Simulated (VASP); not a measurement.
Cu, 1 atom in the cell. It takes space group I4/mmm (No. 139, tetragonal). Conventional cell: a = 3.030 Å, b = 3.030 Å, c = 2.615 Å, α = 90.00°, β = 90.00°, γ = 90.00°. Cu (site symmetry 4/mmm) has 14 Cu at 2.51 to 3.03 Å within 3.3 Å.  This cell differs from its parent crystal: strain +0.050 along x and y, -0.050 along z.

```yaml
Program: VASP 6.6.1
Task: single point
Functional: r2SCAN
Potentials_or_basis: VASP PAW PBE potentials, release 64 (Cu)
Cutoff: 520 eV
k_mesh: 24 × 24 × 24
Occupations: gaussian, width 0.15 eV
Spin: no spin polarisation
Dipole_correction: no
Further_INCAR_settings: ALGO = Normal; EDIFF = 1e-06; NBANDS = 12
```

Potentials or basis: VASP PAW PBE potentials, release 64 (Cu).

The run is started by

```bash
$ cat potpaw_PBE.64/Cu/POTCAR > POTCAR
$ cp INCAR.step1 INCAR
$ mpirun -np 1 vasp_std > vasp.out
$ cp INCAR.step2 INCAR
$ mpirun -np 1 vasp_std > vasp.out
```

Hardware: 1 thread of Intel Xeon 8259CL, on a shared host.

Q: How long does it take, and how much memory?

A: It took 12 min on 1 thread of Intel Xeon 8259CL, with other jobs on the host, peak memory 0.23 GiB. Counts: k points 1063.
